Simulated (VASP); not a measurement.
LiNbO3: single point with PBE

Crystal: LiNbO3.

```xyz
20
Lattice="-5.1897 0.0000 0.0000 -2.5948 -4.4944 0.0000 -2.5948 -1.4981 10.3444" Properties=species:S:1:pos:R:3 pbc="T T T"
Li   -4.4172   -2.5503    5.8378
Li   -7.0120   -4.0484    1.1656
Li   -1.8224   -1.0521    3.5017
Li   -7.0120   -4.0484    8.1739
Nb   -4.4172   -2.5503    1.8963
Nb   -9.6069   -5.5465    6.5684
Nb   -4.4172   -2.5503    8.9045
Nb   -7.0120   -4.0484    4.2324
O    -5.0591   -4.0088    7.4485
O    -5.0591   -1.0126    2.7763
O    -2.8331   -2.3769    7.4485
O    -5.4280   -3.8750    2.7763
O    -5.3594   -1.2651    7.4485
O    -2.7645   -2.7632    2.7763
O    -3.4750   -1.2651    0.4402
O    -3.4750   -4.2614    5.1124
O    -3.7753   -4.0088    0.4402
O    -6.3701   -2.5107    5.1124
O    -6.0013   -2.3769    0.4402
O    -3.4065   -0.8788    5.1124
```

This cell differs from its parent crystal: the distance across one plane changed.

```yaml
Program: VASP 6.6.1
Task: single point
Functional: PBE
Potentials_or_basis: VASP PAW PBE potentials, release 64 (Li_sv, Nb_sv, O)
Cutoff: 520 eV
k_mesh: 5 × 5 × 3
Occupations: gaussian, width 0.05 eV
Spin: no spin polarisation
```

* Largest force: 6.319 eV/Å
* Band gap on the k mesh: 0.10 eV (least direct gap 0.13 eV)

Forces in eV/Å, atoms in the order of the input:
```
Li  -0.001 -0.001 -0.403
Li  -0.001  0.000 -0.324
Li   0.003  0.002 -0.504
Li   0.001  0.000  0.133
Nb   0.001  0.000 -3.523
Nb  -0.001  0.000 -2.817
Nb   0.000  0.000  6.319
Nb  -0.001  0.000 -2.876
O   -0.156  1.155  1.879
O   -0.117  0.838  1.063
O   -0.921 -0.712  1.880
O   -0.669 -0.518  1.061
O    1.078 -0.441  1.878
O    0.783 -0.320  1.061
O    0.820 -0.106 -2.718
O   -0.685 -0.293  1.109
O   -0.500 -0.658 -2.719
O    0.090  0.741  1.108
O   -0.321  0.763 -2.720
O    0.597 -0.448  1.111
```

Levels at points of the mesh, in eV from the valence-band top:
```tsv
k point	band 65	band 66	band 67	band 68	band 69	band 70	band 71	band 72
(0.00, 0.00, 0.00)	-1.40	-1.08	-0.04	-0.04	0.12	0.12	0.49	1.51
```

It took 12 min on 1 × NVIDIA H100 80GB with 1 thread of AMD EPYC 7R13 Processor (Zen 3), on a shared host, peak memory 1.6 GiB.

Caveat: the cell differs from its parent crystal (the distance across one plane changed); an odd mesh through Γ misses points on the zone boundary, where band edges can lie; forces of over 1 eV/Å act on the atoms, so gaps and moduli don't describe the material at rest.
